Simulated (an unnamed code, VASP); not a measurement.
# One calculation of Li, two programs

```
CELL_PARAMETERS angstrom
6.98000 0.00000 0.00000
0.00000 6.98000 0.00000
0.00000 0.00000 6.98000
ATOMIC_POSITIONS crystal
Li 0.99847 0.02652 0.00972
Li 0.60516 0.04026 0.95572
Li 0.99558 0.45752 0.97464
Li 0.00610 0.02106 0.50205
Li 0.28720 0.26941 0.24979
Li 0.48788 0.52710 0.00309
Li 0.52207 0.00724 0.51606
Li 0.74585 0.28963 0.27046
Li 0.04115 0.44196 0.55870
Li 0.10200 0.66404 0.27718
Li 0.29074 0.22735 0.78268
Li 0.45674 0.55555 0.49365
Li 0.73479 0.74641 0.25372
Li 0.70829 0.31784 0.71161
Li 0.25258 0.77327 0.77534
Li 0.78298 0.73891 0.73544
Li 0.35550 0.89042 0.17859
```

Alike in both runs: functional PBE; k mesh 2 × 2 × 2; occupations fermi-dirac, width 0.05 eV; no spin polarisation.

The unnamed code relaxed the structure, and its values are those at the end. VASP's run is a single point on that final structure, the one shown.

|  | VASP | unnamed code |
| --- | --- | --- |
| version | VASP 6.6.1 | unnamed code |
| potentials or method | VASP PAW PBE potentials, release 64 (Li_sv) | scalar-relativistic, plane waves, PAW |
| plane-wave cutoff (eV) | 520 | 420 |
| valence electrons in the cell | 51 | 51 |

|  | VASP | unnamed code | unnamed code less VASP |
| --- | --- | --- | --- |
| rms of the force components (eV/Å) | 0.021 | 0.021 | -0.0002 |

The functional is the same, so the differences come from potentials, cutoffs and numerics.

The k mesh is coarse, so the values compare programs but aren't converged. Noted on VASP's run: the cutoff is under 1.25 times that of the potentials, so the pressure is a little rough.

Time and hardware:

- unnamed code: 29 s of wall time on 1 thread of an Intel Xeon Platinum 8488C (Sapphire Rapids), started by `dft run input.yaml --threads 1 --pin off --max-ram 3072MiB --backend cpu --events-out ev --progress --plain --runs-dir out`.

Each run was timed once on a shared host, so it is rough. The unnamed code's time covers its whole relaxation, of 10 steps. The unnamed code was a development build. These times show the scale of the cost.
